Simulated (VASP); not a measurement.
# Cr (Im-3m) in VASP: notebook, part 2 of 2

VASP 6.6.1. Earlier steps stand in the parts before.

## Step 3: Single point, PBE

Input file INCAR:

```
SYSTEM = Cr
PREC = Accurate
ENCUT = 500
EDIFF = 1E-6
ISMEAR = -1
SIGMA = 0.1
LREAL = .FALSE.
LASPH = .TRUE.
NELM = 120
ALGO = Normal
ISIF = 2
LWAVE = .FALSE.
LCHARG = .TRUE.
GGA = PE
LELF = .TRUE.
LVHAR = .TRUE.
NBANDS = 12
GGA_COMPAT = .FALSE.
```

Input file KPOINTS:

```
Automatic mesh
0
G
  2 2 2
  0 0 0
```

Input file POSCAR:

```
Cr
1.0
   -1.4243177237      1.4243177237      1.4243177237
    1.4243177237     -1.4243177237      1.4243177237
    1.4243177237      1.4243177237     -1.4243177237
Cr
1
Direct
    0.0000000000      0.0000000000      0.0000000000
```

Potentials or basis: VASP PAW PBE potentials, release 64 (Cr_pv).

On the command line:

```
$ cat potpaw_PBE.64/Cr_pv/POTCAR > POTCAR
$ mpirun -np 1 vasp_std > vasp.out
```

OUTCAR:

```text
SYSTEM = Cr
   PREC = Accurate
   ENCUT = 500
   EDIFF = 1E-6
   ISMEAR = -1
   LREAL = .FALSE.
   LASPH = .TRUE.
   NELM = 120
   ISIF = 2
   GGA = PE

 ion  position               nearest neighbor table
   1  0.000  0.000  0.000-

  LATTYP: Found a body centered cubic cell.
 ALAT       =     2.8486354474

  Lattice vectors:

 A1 = (  -1.4243177237,   1.4243177237,   1.4243177237)
 A2 = (   1.4243177237,  -1.4243177237,   1.4243177237)
[... 200 lines left out ...]
     10      21.5649      0.00000
     11      21.5649      0.00000
     12      21.5649      0.00000

------------------------ aborting loop because EDIFF is reached ----------------------------------------

  FORCE on cell =-STRESS in cart. coord.  units (eV):
  Direction    XX          YY          ZZ          XY          YZ          ZX
  --------------------------------------------------------------------------------------
  -------------------------------------------------------------------------------------
  Total        0.7035789      0.7035789      0.7035789      0.0000000      0.0000000     -0.0000000
  in kB       97.5310238     97.5310238     97.5310238      0.0000000      0.0000000     -0.0000000
  external PRESSURE =      97.5310238 kB  Pullay stress =       0.0000000 kB

 VOLUME and BASIS-vectors are now :
 -----------------------------------------------------------------------------
  energy-cutoff  :      500.00
  volume of cell :       11.56
      direct lattice vectors                 reciprocal lattice vectors
    -1.424317724  1.424317724  1.424317724     0.000000000  0.351045270  0.351045270
     1.424317724 -1.424317724  1.424317724     0.351045270  0.000000000  0.351045270
     1.424317724  1.424317724 -1.424317724     0.351045270  0.351045270  0.000000000

 POSITION                                       TOTAL-FORCE (eV/Angst)
 -----------------------------------------------------------------------------------
      0.00000      0.00000      0.00000        -0.000000     -0.000000      0.000000
 -----------------------------------------------------------------------------------
    total drift:                                0.000000      0.000000      0.000000

  FREE ENERGIE OF THE ION-ELECTRON SYSTEM (eV)
  ---------------------------------------------------
  free  energy   TOTEN  =        -8.3316909207 eV

  energy  without entropy=       -8.0888024240  energy(sigma->0) =       -8.21024667
```

Wall time 2.2 s (1 thread of Intel Xeon 6975P-C (Granite Rapids), shared host); peak memory 0.11 GiB.

What came out:

```yaml
Free_energy: -8.3317 eV
Pressure: 9.8 GPa
Band_gap_on_the_k_mesh: zero (band 6 reaches 13.48 eV, above the bottom of band 7 at 10.11 eV)
```

Levels at points of the mesh, in eV from the Fermi level:
```csv
k point,band 3,band 4,band 5,band 6,band 7,band 8,band 9,band 10
"(0.00, 0.00, 0.00)",-43.78,-8.99,-1.99,-1.99,-1.99,0.07,0.07,6.10
"(0.50, 0.00, 0.00)",-43.79,-5.53,-3.54,-0.02,0.07,0.41,1.77,6.09
"(0.50, 0.50, 0.50)",-44.41,-5.40,-5.40,1.38,1.38,1.38,6.10,9.47
```

Caveat: the k points lie up to 1.56 Å⁻¹ apart; the run has no spin polarisation.

## Step 4: Single point, PBE

Input file INCAR:

```
SYSTEM = Cr
ALGO     = Normal         ! electronic algorithm
EDIFF    = 1E-6           ! SCF threshold, eV
ENCUT    = 500            ! plane-wave cutoff, eV
GGA      = PE             ! functional
GGA_COMPAT= .False.      
ISIF     = 2              ! what is computed and relaxed
ISMEAR   = -1             ! smearing method
LASPH    = .True.         ! aspherical terms in the spheres
LCHARG   = .False.        ! write CHGCAR
LREAL    = .False.        ! projectors in reciprocal space
LWAVE    = .False.        ! write WAVECAR
NBANDS   = 12             ! bands
NELM     = 120            ! most SCF steps
PREC     = Accurate       ! precision mode
SIGMA    = 0.1            ! smearing width, eV
```

Input file KPOINTS:

```
k-points
0
Gamma
  4 4 4
  0 0 0
```

POSCAR is that of step 3.

On the command line:

```
$ cat potpaw_PBE.64/Cr_pv/POTCAR > POTCAR
$ mpirun -np 1 vasp_std > vasp.out
```

Run time: 1.8 s. Hardware: 1 thread of Intel Xeon 6975P-C (Granite Rapids), shared host; peak memory 0.11 GiB.

The run converged. Its results:

```yaml
Free_energy: -9.4831 eV
Pressure: -1.6 GPa
Band_gap_on_the_k_mesh: zero (band 6 reaches 13.55 eV, above the bottom of band 7 at 10.17 eV)
```

Levels at points of the mesh, in eV from the Fermi level:
```tsv
k point	band 4	band 5	band 6	band 7	band 8	band 9
(0.00, 0.00, 0.00)	-7.96	-0.91	-0.91	-0.91	1.16	1.16
(0.50, 0.00, 0.00)	-4.48	-2.47	1.01	1.16	1.50	2.87
(0.50, 0.50, 0.50)	-4.35	-4.35	2.47	2.47	2.47	7.22
```

Caveat: the k points lie up to 0.78 Å⁻¹ apart; the run has no spin polarisation.

## Step 5: Single point, PBE

Input file INCAR:

```
SYSTEM = Cr
PREC = Accurate ; ENCUT = 500
EDIFF = 1E-6 ; ISMEAR = -1
SIGMA = 0.1 ; LREAL = .False.
LASPH = .True. ; NELM = 120
ALGO = Normal ; ISIF = 2
LWAVE = .False. ; LCHARG = .True.
GGA = PE ; LELF = .True.
LVHAR = .True. ; NBANDS = 12
GGA_COMPAT = .False.
```

Input file KPOINTS:

```
regular mesh
0
Gamma
  5 5 5
  0 0 0
```

POSCAR is that of step 4.

On the command line:

```
$ cat potpaw_PBE.64/Cr_pv/POTCAR > POTCAR
$ mpirun -np 1 vasp_std > vasp.out
```

Wall time 2.2 s (1 thread of Intel Xeon 6975P-C (Granite Rapids), shared host); peak memory 0.11 GiB.

It converged, with:

- Free energy: -9.5293 eV
- Pressure: -1.2 GPa
- Band gap on the k mesh: zero (band 6 reaches 12.49 eV, above the bottom of band 7 at 10.07 eV)

Levels at points of the mesh, in eV from the Fermi level:
```csv
k point,band 4,band 5,band 6,band 7,band 8,band 9
"(0.00, 0.00, 0.00)",-7.90,-0.94,-0.94,-0.94,1.11,1.11
```

Caveat: the k points lie up to 0.62 Å⁻¹ apart; the run has no spin polarisation.

## Step 6: Summary

| k mesh | gap on the mesh (eV) | pressure (GPa) |
| --- | --- | --- |
| 2 × 2 × 2 | none | 9.8 |
| 4 × 4 × 4 | none | -1.6 |
| 5 × 5 × 5 | none | -1.2 |

Alike in all rows: task single point; level PBE; potentials or basis VASP PAW PBE potentials, release 64 (Cr_pv); no spin polarisation; cell as given; cutoff (eV) 500; smearing fermi-dirac 0.1 eV.

Caveats: all runs use coarse meshes; the run has no spin polarisation.

Absolute energies hang on the potentials; compare differences alone.
